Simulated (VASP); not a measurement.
Input of a VASP 6.6.1 run:

File INCAR:

```
PREC     = Accurate       # precision mode
ENCUT    = 520            # plane-wave cutoff, eV
EDIFF    = 1E-6           # SCF threshold, eV
ISMEAR   = 0              # smearing method
SIGMA    = 0.01           # smearing width, eV
LREAL    = Auto         
LASPH    = True           # aspherical terms in the spheres
NELM     = 120            # most SCF steps
ALGO     = Normal         # electronic algorithm
ISIF     = 2              # what is computed and relaxed
LWAVE    = False          # write WAVECAR
LCHARG   = False          # write CHGCAR
GGA      = PE             # functional
NBANDS   = 82             # bands
NELECT   = 120.0        
GGA_COMPAT= False
```

Contents of KPOINTS:

```
Automatic mesh
0
Gamma
  1 1 1
  0.25 0.25 0.25
```

Contents of POSCAR:

```
Al16N15
1.0
    6.2595139092      0.0000000618      0.0000000000
   -3.1297570081      5.4208980298      0.0000000000
    0.0000000000      0.0000000000     10.0348065900
Al N
16 15
Direct
    0.3323240368      0.1680794070      0.2467897849
    0.1669687829      0.3333756877      0.5046737038
    0.3307053144      0.1700530033      0.7541849980
    0.1666154482      0.3337698698      1.0019489166
    0.3325872029      0.6640083703      0.2467397213
    0.2094925750      0.8554166329      0.5102959116
    0.3301101335      0.6591172269      0.7539620822
    0.1783811002      0.8402435574      0.9979705991
    0.8366112711      0.1679463157      0.2468252511
    0.6451348680      0.2909549128      0.5101905763
    0.8410672843      0.1702230284      0.7538453557
    0.6606340100      0.3224566868      0.9977198111
    0.8343046583      0.6666289210      0.1905952270
    0.6462028116      0.8539027250      0.5111692290
    0.8339182835      0.6660964378      0.7588419820
    0.6617868128      0.8390887065      0.9976190200
    0.3317935450      0.1684049607      0.4398325198
    0.1680302899      0.3324423051      0.1916729314
    0.3315004952      0.1692027183      0.9402764485
    0.1683886706      0.3319716511      0.6900877407
    0.3311316526      0.6651155642      0.4398815691
    0.1729335240      0.8350441464      0.1921084055
    0.3317144424      0.6672414399      0.9400385671
    0.1639669710      0.8299159396      0.6904876691
    0.8351243466      0.1689321422      0.4399281529
    0.6654888933      0.3277303031      0.1922206344
    0.8334282655      0.1687758481      0.9398094253
    0.6705339061      0.3361194627      0.6903642618
    0.6663822305      0.8344991090      0.1918110319
    0.8326550223      0.6680723841      0.9515459844
    0.6703175253      0.8290910025      0.6910269748
```

Potentials or basis: VASP PAW PBE potentials, release 64 (Al, N).

Run with:

```sh
$ cat potpaw_PBE.64/Al/POTCAR potpaw_PBE.64/N/POTCAR > POTCAR
$ mpirun -np 1 vasp_std > vasp.out
```

(1) What does it give for the largest force?

## Answers

(1) 0.290 eV/Å.

Caveat: the k points lie up to 0.58 Å⁻¹ apart; the cell carries a net charge on a neutralising background, which shifts energy and pressure.

The PBE single point behind this (31 atoms in its input) took 4.5 min (wall time) on one MPI rank of Intel Xeon Platinum 8559C (Emerald Rapids). The host was shared with other jobs.
